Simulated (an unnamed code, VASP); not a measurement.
## LaCuIr4 in VASP and in the unnamed code

Contents of INCAR:

```
PREC = Accurate
ENCUT = 600
EDIFF = 1E-6
ISMEAR = 0
SIGMA = 0.1
LREAL = False
LASPH = True
NELM = 100
ALGO = Normal
ISIF = 3
LWAVE = False
LCHARG = False
GGA = PE
IBRION = 2
NSW = 90
EDIFFG = -0.04
```

File KPOINTS:

```
Automatic mesh
0
Gamma
  4 4 4
```

POSCAR

```
LaCuIr4
1.0
    0.0000000000      3.6051541400      3.6051541400
    3.6051541400      0.0000000000      3.6051541400
    3.6051541400      3.6051541400      0.0000000000
La Cu Ir
1 1 4
Direct
    0.0000000000      0.0000000000      0.0000000000
    0.7500000000      0.7500000000      0.7500000000
    0.8748289600      0.3750570100      0.3750570100
    0.3750570100      0.3750570100      0.3750570100
    0.3750570100      0.8748289600      0.3750570100
    0.3750570100      0.3750570100      0.8748289600
```

Input for the unnamed code:

```yaml
crystal:
  lattice:
    - [0.0, 3.60515414, 3.60515414]
    - [3.60515414, 0.0, 3.60515414]
    - [3.60515414, 3.60515414, 0.0]
  atoms:
    - { symbol: La, position: [0.0, 0.0, 0.0] }
    - { symbol: Cu, position: [0.75, 0.75, 0.75] }
    - { symbol: Ir, position: [0.87482896, 0.37505701, 0.37505701] }
    - { symbol: Ir, position: [0.37505701, 0.37505701, 0.37505701] }
    - { symbol: Ir, position: [0.37505701, 0.87482896, 0.37505701] }
    - { symbol: Ir, position: [0.37505701, 0.37505701, 0.87482896] }
basis:
  ecutwfc: 420
kpoints:
  mp_grid: { grid: [4, 4, 4] }
hamiltonian:
  xc: pbe
scf:
  occupations: { method: gaussian, width: 0.1 }
  lower_state_search: "off"
output:
  forces: true
  stress: true
  eigenvalues: true
relax:
  adjacent_minimum: "off"
  f_tol: 0.04
  max_steps: 70
  cell: { stress_tol: 0.4 }
```

Change from the starting cell: species swapped into the YbCu4Au type (F-43m, No. 216).

Alike in both runs: task relaxation of cell and atoms; functional PBE; k mesh 4 × 4 × 4; occupations gaussian, width 0.1 eV; no spin polarisation.

|  | VASP | unnamed code |
| --- | --- | --- |
| version | VASP 6.6.1 | unnamed code |
| potentials or method | VASP PAW PBE potentials, release 64 (La, Cu, Ir) | scalar-relativistic, plane waves, PAW |
| plane-wave cutoff (eV) | 600 | 420 |
| valence electrons in the cell | 58 | 98 |

The unnamed code gave:

```
gap on the k mesh at the Fermi level, each at its own relaxed structure (eV)  : none
relaxed volume (Å³/atom)                                                      : 17.80
relaxed length of the cell vector where the two differ most in proportion (Å) : 5.325
```

Q: Which values does VASP return?

A: gap on the k mesh at the Fermi level, each at its own relaxed structure (eV): none; relaxed volume (Å³/atom): 17.80; relaxed length of the cell vector where the two differ most in proportion (Å): 5.326.

A gap of «none» marks a metal or a gap that the smearing closes. VASP's potentials hold 58 valence electrons a cell and the unnamed code's 98, so a difference there can come from the potentials and not from the codes.

The k mesh is coarse, so the values compare programs but aren't converged. Spin-orbit coupling is off throughout.

Run times:

|  | VASP | unnamed code |
| --- | --- | --- |
| wall time | not given | 12 s |
| run on | 1 core | 1 thread |
| processor | Intel Xeon 6975P-C (Granite Rapids) | Intel Xeon 6975P-C (Granite Rapids) |
| launch command | `mpirun -np 1 vasp_std > vasp.out` | `dft run input.yaml --threads 1 --pin off --max-ram 2560MiB --backend cpu --events-out ev --progress --plain --runs-dir out` |

Each time is that of a single run on a host shared with other jobs, which can slow it. The unnamed code's time covers its whole relaxation, of 5 steps. The unnamed code was a development build. These times show the scale of the cost.
